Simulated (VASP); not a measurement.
# V (Pm-3n) in VASP: notebook

V is run at these levels: revPBE; tasks: single point, relaxation of cell and atoms.

Everything below comes from runs of VASP 6.6.1. Logs are shortened: lines on timing, memory, paths and dates and some standing lists are left out, and cuts for length are marked.

## Step 1: The cell of the first run

Symmetry: Pm-3n, No. 223, cubic system. The conventional cell has a = 4.814 Å, b = 4.814 Å, c = 4.814 Å, α = 90.00°, β = 90.00°, γ = 90.00°. V (site symmetry m-3) has 12 V at 2.69 Å within 3.5 Å. V (site symmetry -4m2) has 14 V at 2.41 to 2.95 Å within 3.2 Å.

## Step 2: Single point, revPBE

INCAR reads:

```
PREC     = Accurate       # precision mode
ENCUT    = 500            # plane-wave cutoff, eV
EDIFF    = 1E-6           # SCF threshold, eV
ISMEAR   = -1             # smearing method
SIGMA    = 0.1            # smearing width, eV
LREAL    = F              # projectors in reciprocal space
LASPH    = T              # aspherical terms in the spheres
NELM     = 120            # most SCF steps
ALGO     = Normal         # electronic algorithm
ISIF     = 2              # what is computed and relaxed
LWAVE    = F              # write WAVECAR
LCHARG   = F              # write CHGCAR
GGA      = RE             # functional
NBANDS   = 62             # bands
GGA_COMPAT= F
```

KPOINTS reads:

```
regular mesh
0
Gamma
  5 5 5
```

POSCAR reads:

```
V
1.0
    4.8143865146      0.0000000000      0.0000000000
    0.0000000000      4.8143865146      0.0000000000
    0.0000000000      0.0000000000      4.8143865146
V
8
Direct
    0.0000000000      0.0000000000      0.0000000000
    0.5000000000      0.5000000000      0.5000000000
    0.2500000000      0.0000000000      0.5000000000
    0.7500000000      0.0000000000      0.5000000000
    0.5000000000      0.2500000000      0.0000000000
    0.5000000000      0.7500000000      1.0000000000
    1.0000000000      0.5000000000      0.2500000000
    1.0000000000      0.5000000000      0.7500000000
```

Potentials or basis: VASP PAW PBE potentials, release 64 (V_sv).

The run is started by

```sh
$ cat potpaw_PBE.64/V_sv/POTCAR > POTCAR
$ mpirun -np 1 vasp_std > vasp.out
```

OUTCAR:

```text
PREC = Accurate
   ENCUT = 500
   EDIFF = 1E-6
   ISMEAR = -1
   LREAL = F
   LASPH = T
   NELM = 120
   ISIF = 2
   GGA = RE

 ion  position               nearest neighbor table
   1  0.000  0.000  0.000-   3 2.69   4 2.69   5 2.69   6 2.69   7 2.69   8 2.69   3 2.69   4 2.69
                             7 2.69   8 2.69   5 2.69   6 2.69
   2  0.500  0.500  0.500-   3 2.69   4 2.69   5 2.69   6 2.69   7 2.69   8 2.69   5 2.69   6 2.69
                             3 2.69   4 2.69   7 2.69   8 2.69
   3  0.250  0.000  0.500-   4 2.41   4 2.41   1 2.69   1 2.69   2 2.69   2 2.69
   4  0.750  0.000  0.500-   3 2.41   3 2.41   1 2.69   1 2.69   2 2.69   2 2.69
   5  0.500  0.250  0.000-   6 2.41   6 2.41   1 2.69   2 2.69   2 2.69   1 2.69
   6  0.500  0.750  0.000-   5 2.41   5 2.41   1 2.69   2 2.69   2 2.69   1 2.69
   7  0.000  0.500  0.250-   8 2.41   8 2.41   1 2.69   2 2.69   1 2.69   2 2.69
   8  0.000  0.500  0.750-   7 2.41   7 2.41   1 2.69   2 2.69   1 2.69   2 2.69

  LATTYP: Found a simple cubic cell.
 ALAT       =     4.8143865146

  Lattice vectors:

 A1 = (   4.8143865146,   0.0000000000,   0.0000000000)
 A2 = (   0.0000000000,   4.8143865146,   0.0000000000)
 A3 = (   0.0000000000,   0.0000000000,   4.8143865146)

Analysis of symmetry for initial positions (statically):
=====================================================================
 Subroutine PRICEL returns:
 Original cell was already a primitive cell.

 Routine SETGRP: Setting up the symmetry group for a
 simple cubic supercell.

 Subroutine GETGRP returns: Found 48 space group operations
 (whereof 24 operations were pure point group operations)
 out of a pool of 48 trial point group operations.

The static configuration has the point symmetry T_h .
 The point group associated with its full space group is O_h .

Analysis of symmetry for dynamics (positions and initial velocities):
=====================================================================
 Subroutine PRICEL returns:
 Original cell was already a primitive cell.

 Routine SETGRP: Setting up the symmetry group for a
 simple cubic supercell.

 Subroutine GETGRP returns: Found 48 space group operations
 (whereof 24 operations were pure point group operations)
 out of a pool of 48 trial point group operations.

The dynamic configuration has the point symmetry T_h .
 The point group associated with its full space group is O_h .

 Subroutine INISYM returns: Found 48 space group operations
 (whereof 24 operations are pure point group operations),
 and found     1 'primitive' translations

----------------------------------------------------------------------------------------

                                     Primitive cell

  volume of cell :     111.5894

  direct lattice vectors                    reciprocal lattice vectors
     4.814386515  0.000000000  0.000000000     0.207710785  0.000000000  0.000000000
     0.000000000  4.814386515  0.000000000     0.000000000  0.207710785  0.000000000
     0.000000000  0.000000000  4.814386515     0.000000000  0.000000000  0.207710785

  length of vectors
     4.814386515  4.814386515  4.814386515     0.207710785  0.207710785  0.207710785

  position of ions in fractional coordinates (direct lattice)
     0.000000000  0.000000000  0.000000000
     0.500000000  0.500000000  0.500000000
     0.250000000  0.000000000  0.500000000
     0.750000000  0.000000000  0.500000000
     0.500000000  0.250000000  0.000000000
     0.500000000  0.750000000  0.000000000
     0.000000000  0.500000000  0.250000000
     0.000000000  0.500000000  0.750000000

  ion indices of the primitive-cell ions
   primitive index   ion index
                 1           1
                 2           2
                 3           3
                 4           4
                 5           5
                 6           6
                 7           7
                 8           8

----------------------------------------------------------------------------------------

 KPOINTS: regular mesh

Automatic generation of k-mesh.
 Grid dimensions read from file:
 generate k-points for:    5    5    5

 Generating k-lattice:

  Cartesian coordinates                     Fractional coordinates (reciprocal lattice)
     0.041542157  0.000000000  0.000000000     0.200000000  0.000000000  0.000000000
     0.000000000  0.041542157  0.000000000     0.000000000  0.200000000  0.000000000
     0.000000000  0.000000000  0.041542157     0.000000000  0.000000000  0.200000000

  Length of vectors
     0.041542157  0.041542157  0.041542157

  Shift w.r.t. Gamma in fractional coordinates (k-lattice)
     0.000000000  0.000000000  0.000000000

 Subroutine IBZKPT returns following result:
 ===========================================

 Found     10 irreducible k-points:

 Following reciprocal coordinates:
            Coordinates               Weight
  0.000000  0.000000  0.000000      1.000000
  0.200000  0.000000  0.000000      6.000000
  0.400000  0.000000  0.000000      6.000000
  0.200000  0.200000  0.000000     12.000000
  0.400000  0.200000  0.000000     24.000000
  0.400000  0.400000  0.000000     12.000000
  0.200000  0.200000  0.200000      8.000000
  0.400000  0.200000  0.200000     24.000000
  0.400000  0.400000  0.200000     24.000000
  0.400000  0.400000  0.400000      8.000000
   k-points           NKPTS =     10   k-points in BZ     NKDIM =     10   number of bands    NBANDS=     62
   number of dos      NEDOS =    301   number of ions     NIONS =      8
   total plane-waves  NPLWV =  46656
   dimension x,y,z NGX =    36 NGY =   36 NGZ =   36
   dimension x,y,z NGXF=    72 NGYF=   72 NGZF=   72
   ions per type =               8
   NGX,Y,Z   is equivalent  to a cutoff of  12.43, 12.43, 12.43 a.u.
   NGXF,Y,Z  is equivalent  to a cutoff of  24.86, 24.86, 24.86 a.u.
 SYSTEM =  unknown system
   PREC   = accura    normal or accurate (medium, high low for compatibility)
   ISTART =      0    job   : 0-new  1-cont  2-samecut
   ICHARG =      2    charge: 1-file 2-atom 10-const
   ISPIN  =      1    spin polarized calculation?
   LNONCOLLINEAR =      F non collinear calculations
   LSORBIT =      F    spin-orbit coupling
   LASPH  =      T    aspherical Exc in radial PAW
   ENCUT  =  500.0 eV  36.75 Ry    6.06 a.u.   8.78  8.78  8.78*2*pi/ulx,y,z
   NELM   =    120;   NELMIN=  2; NELMDL= -5     # of ELM steps
   EDIFF  = 0.1E-05   stopping-criterion for ELM
   LREAL  =      F    real-space projection
   EDIFFG = 0.1E-04   stopping-criterion for IOM
   NSW    =      0    number of steps for IOM
   IBRION =     -1    ionic relax: 0-MD 1-quasi-New 2-CG
   NFREE  =      0    steps in history (QN), initial steepest desc. (CG)
   ISIF   =      2    stress and relaxation
   ISYM   =      2    0-nonsym 1-usesym 2-fastsym
   POTIM  = 0.5000    time-step for ionic-motion
   TEBEG  =    0.0;   TEEND  =   0.0 temperature during run
   PSTRESS=    0.0 pullay stress
   NELECT =     104.0000    total number of electrons
   NUPDOWN=      -1.0000    fix difference up-down
   EMIN   =  10.00;   EMAX   =-10.00  energy-range for DOS
   EFERMI =   0.00;   METHOD = LEGACY
   ISMEAR =    -1;   SIGMA  =   0.10  broadening in eV -4-tet -1-fermi 0-gaus
   EFERMI_NEDOS =   21; number of points for ismear=-14 and -15
   IALGO  =     38    algorithm
   IMIX   =      4    mixing-type and parameters
     AMIX     =   0.40;   BMIX     =  1.00
     AMIX_MAG =   1.60;   BMIX_MAG =  1.00
  volume/ion in A,a.u.               =      13.95        94.13
  Fermi-wavevector in a.u.,A,eV,Ry     =   1.599110  3.021880 34.792173  2.557153
  Thomas-Fermi vector in A             =   2.696454
   LORBIT       =      0    0 simple, 1 ext, 2 COOP (PROOUT), +10 PAW based schemes
   GGA     = RE    functional components
   LHFCALC =     F    Hartree Fock is set to
   AEXX    =    0.0000 exact exchange contribution
   IVDW    =     0    specifies the selected vdW correction
   LEPSILON=     F    determine dielectric tensor
   LRPA    =     F    only Hartree local field effects (RPA)
 non-spin polarized calculation
  energy-cutoff  :      500.00
  volume of cell :      111.59
 maximum number of plane-waves:      2897
 NGX is ok and might be reduce to    36

 number of electron     103.9999928 magnetization

 Free energy of the ion-electron system (eV)
  ---------------------------------------------------
  ext. energy  EPLUGINS =         0.00000000
  ---------------------------------------------------
  free energy    TOTEN  =       -68.72556544 eV

  energy without entropy =      -68.37043984  energy(sigma->0) =      -68.54800264

 E-fermi :   9.3653     XC(G=0): -12.6283

 val. band max:        9.3252957089   @ k =   0.2000   0.2000   0.0000
 cond. band min:       9.3886815552   @ k =   0.0000   0.0000   0.0000
 fundamental gap:      0.0633858463
 Fermi energy:         9.3652610237

 k-point     1 :       0.0000    0.0000    0.0000
  band No.  band energies     occupation
      1     -54.6011      2.00000
      2     -54.4772      2.00000
      3     -54.4772      2.00000
      4     -54.4695      2.00000
      5     -54.4007      2.00000
      6     -54.3102      2.00000
[... 54 lines left out ...]
     61      11.2823      0.00000
     62      11.2830      0.00000

 k-point     2 :       0.2000    0.0000    0.0000
  band No.  band energies     occupation
      1     -54.5880      2.00000
      2     -54.4860      2.00000
      3     -54.4667      2.00000
      4     -54.4660      2.00000
      5     -54.4041      2.00000
      6     -54.3258      2.00000
[... 54 lines left out ...]
     61      11.1654      0.00000
     62      11.3751      0.00000

 k-point     3 :       0.4000    0.0000    0.0000
  band No.  band energies     occupation
      1     -54.5549      2.00000
      2     -54.5158      2.00000
      3     -54.4543      2.00000
      4     -54.4474      2.00000
      5     -54.4010      2.00000
      6     -54.3645      2.00000
[... 54 lines left out ...]
     61      11.0874      0.00000
     62      11.2974      0.00000

 k-point     4 :       0.2000    0.2000    0.0000
  band No.  band energies     occupation
      1     -54.5753      2.00000
      2     -54.4774      2.00000
      3     -54.4769      2.00000
      4     -54.4577      2.00000
      5     -54.4080      2.00000
      6     -54.3294      2.00000
[... 54 lines left out ...]
     61      11.0845      0.00000
     62      11.1590      0.00000

 k-point     5 :       0.4000    0.2000    0.0000
  band No.  band energies     occupation
      1     -54.5434      2.00000
      2     -54.5057      2.00000
      3     -54.4606      2.00000
      4     -54.4406      2.00000
      5     -54.4060      2.00000
      6     -54.3667      2.00000
[... 54 lines left out ...]
     61      11.1396      0.00000
     62      11.2804      0.00000

 k-point     6 :       0.4000    0.4000    0.0000
  band No.  band energies     occupation
      1     -54.5166      2.00000
      2     -54.4863      2.00000
      3     -54.4806      2.00000
      4     -54.4205      2.00000
      5     -54.4120      2.00000
      6     -54.3741      2.00000
[... 54 lines left out ...]
     61      11.2237      0.00000
     62      11.3994      0.00000

 k-point     7 :       0.2000    0.2000    0.2000
  band No.  band energies     occupation
      1     -54.5629      2.00000
      2     -54.4735      2.00000
      3     -54.4652      2.00000
      4     -54.4652      2.00000
      5     -54.4120      2.00000
      6     -54.3292      2.00000
[... 54 lines left out ...]
     61      11.1812      0.00000
     62      11.1829      0.00000

 k-point     8 :       0.4000    0.2000    0.2000
  band No.  band energies     occupation
      1     -54.5319      2.00000
      2     -54.4964      2.00000
      3     -54.4549      2.00000
      4     -54.4445      2.00000
      5     -54.4100      2.00000
      6     -54.3689      2.00000
[... 54 lines left out ...]
     61      11.1223      0.00000
     62      11.1629      0.00000

 k-point     9 :       0.4000    0.4000    0.2000
  band No.  band energies     occupation
      1     -54.5052      2.00000
      2     -54.4811      2.00000
      3     -54.4679      2.00000
      4     -54.4214      2.00000
      5     -54.4179      2.00000
      6     -54.3763      2.00000
[... 54 lines left out ...]
     61      11.3463      0.00000
     62      11.4915      0.00000

 k-point    10 :       0.4000    0.4000    0.4000
  band No.  band energies     occupation
      1     -54.4831      2.00000
      2     -54.4728      2.00000
      3     -54.4292      2.00000
      4     -54.4292      2.00000
      5     -54.4268      2.00000
      6     -54.3767      2.00000
[... 54 lines left out ...]
     61      11.5811      0.00000
     62      11.5876      0.00000

------------------------ aborting loop because EDIFF is reached ----------------------------------------

  FORCE on cell =-STRESS in cart. coord.  units (eV):
  Direction    XX          YY          ZZ          XY          YZ          ZX
  --------------------------------------------------------------------------------------
  -------------------------------------------------------------------------------------
  Total        0.0850886      0.0850886      0.0850886      0.0000000      0.0000000      0.0000000
  in kB        1.2216848      1.2216848      1.2216848      0.0000000      0.0000000      0.0000000
  external PRESSURE =       1.2216848 kB  Pullay stress =       0.0000000 kB

 VOLUME and BASIS-vectors are now :
 -----------------------------------------------------------------------------
  energy-cutoff  :      500.00
  volume of cell :      111.59
      direct lattice vectors                 reciprocal lattice vectors
     4.814386515  0.000000000  0.000000000     0.207710785  0.000000000  0.000000000
     0.000000000  4.814386515  0.000000000     0.000000000  0.207710785  0.000000000
     0.000000000  0.000000000  4.814386515     0.000000000  0.000000000  0.207710785

 POSITION                                       TOTAL-FORCE (eV/Angst)
 -----------------------------------------------------------------------------------
      0.00000      0.00000      0.00000        -0.000000     -0.000000      0.000000
      2.40719      2.40719      2.40719        -0.000000     -0.000000      0.000000
      1.20360      0.00000      2.40719         0.000000      0.000000     -0.000000
      3.61079      0.00000      2.40719        -0.000000     -0.000000     -0.000000
      2.40719      1.20360      0.00000        -0.000000     -0.000000      0.000000
      2.40719      3.61079      0.00000        -0.000000      0.000000     -0.000000
      0.00000      2.40719      1.20360         0.000000      0.000000     -0.000000
      0.00000      2.40719      3.61079        -0.000000     -0.000000      0.000000
 -----------------------------------------------------------------------------------
    total drift:                                0.000000      0.000000     -0.000000

  FREE ENERGIE OF THE ION-ELECTRON SYSTEM (eV)
  ---------------------------------------------------
  free  energy   TOTEN  =       -68.7255654392 eV

  energy  without entropy=      -68.3704398387  energy(sigma->0) =      -68.54800264
```

Wall time 93 s (1 thread of Intel Xeon 8481C, shared host); peak memory 0.22 GiB.

What came out:

```yaml
Free_energy: -68.7256 eV
Pressure: 0.1 GPa
Band_gap_on_the_k_mesh: zero (bands 52 and 53 overlap by 0.09 eV)
```

Levels at points of the mesh, in eV from the Fermi level:
```tsv
k point	band 48	band 49	band 50	band 51	band 52	band 53	band 54	band 55	band 56	band 57
(0.00, 0.00, 0.00)	-0.69	-0.69	-0.69	-0.60	-0.60	0.02	0.02	0.61	0.61	0.61
```

Caveat: the PAW data sets were made with another functional, which shifts forces and pressure a little.

## Step 3: Relaxation of cell and atoms, revPBE

This run uses another cell than the first one, of 13.83 Å³/atom.

INCAR reads:

```
SYSTEM = V
  ALGO = Normal
  EDIFF = 1E-7
  EDIFFG = -0.01
  ENCUT = 500
  GGA = RE
  GGA_COMPAT = .False.
  IBRION = 2
  ISIF = 3
  ISMEAR = -1
  LASPH = .True.
  LCHARG = .False.
  LREAL = .False.
  LWAVE = .False.
  NELM = 120
  NELMIN = 4
  NSW = 80
  PREC = Accurate
  SIGMA = 0.1
```

KPOINTS reads:

```
k-points
0
Gamma
  5 5 5
  0 0 0
```

POSCAR reads:

```
V
1.0
    4.8003007812      0.0000000000      0.0000000000
    0.0000000000      4.8003007812      0.0000000000
    0.0000000000      0.0000000000      4.8003007812
V
8
Direct
    0.0000000000      0.0000000000      0.0000000000
    0.5000000000      0.5000000000      0.5000000000
    0.2500000000      0.0000000000      0.5000000000
    0.7500000000      0.0000000000      0.5000000000
    0.5000000000      0.2500000000      0.0000000000
    0.5000000000      0.7500000000      0.0000000000
    0.0000000000      0.5000000000      0.2500000000
    0.0000000000      0.5000000000      0.7500000000
```

Potentials or basis: VASP PAW PBE potentials, release 64 (V_sv).

The run is started by

```sh
$ cat potpaw_PBE.64/V_sv/POTCAR > POTCAR
$ mpirun -np 1 vasp_std > vasp.out
```

It took 4.1 min on 1 thread of Intel Xeon 8481C, shared host; peak memory 0.23 GiB.

The run converged. Its results:

- Free energy: -68.7243 eV
- Relaxed volume: 13.96 Å³/atom
- Relaxed cell: a = 4.815 Å, b = 4.815 Å, c = 4.815 Å, α = 90.00°, β = 90.00°, γ = 90.00°
- Space group after relaxing (to 0.1 Å): Pm-3n (No. 223)
- Energy gained by relaxing: 0.7 meV/atom
- Ionic steps: 3
- Pressure after relaxing: 0.0 GPa
- Band gap on the k mesh: zero (bands 52 and 53 overlap by 0.09 eV)

Step by step:
```tsv
step	energy change (eV)	largest force (eV/Å)	pressure (GPa)	volume (Å³)
1	0.0000	0.0000	1.70	110.61
2	0.0029	0.0000	-2.03	112.97
3	-0.0055	0.0000	-0.01	111.66
```

Final structure:
```
CELL_PARAMETERS angstrom
4.81543 0.00000 0.00000
0.00000 4.81543 0.00000
0.00000 0.00000 4.81543
ATOMIC_POSITIONS crystal
V 0.00000 0.00000 0.00000
V 0.50000 0.50000 0.50000
V 0.25000 0.00000 0.50000
V 0.75000 0.00000 0.50000
V 0.50000 0.25000 0.00000
V 0.50000 0.75000 0.00000
V 0.00000 0.50000 0.25000
V 0.00000 0.50000 0.75000
```

Levels at points of the mesh, in eV from the Fermi level:
| k point | band 48 | band 49 | band 50 | band 51 | band 52 | band 53 | band 54 | band 55 | band 56 | band 57 |
| --- | --- | --- | --- | --- | --- | --- | --- | --- | --- | --- |
| (0.00, 0.00, 0.00) | -0.69 | -0.69 | -0.69 | -0.60 | -0.60 | 0.02 | 0.02 | 0.61 | 0.61 | 0.61 |

Caveat: the PAW data sets were made with another functional, which shifts forces and pressure a little.

The gap in the log of VASP goes by the Fermi energy; the results here count the filled bands.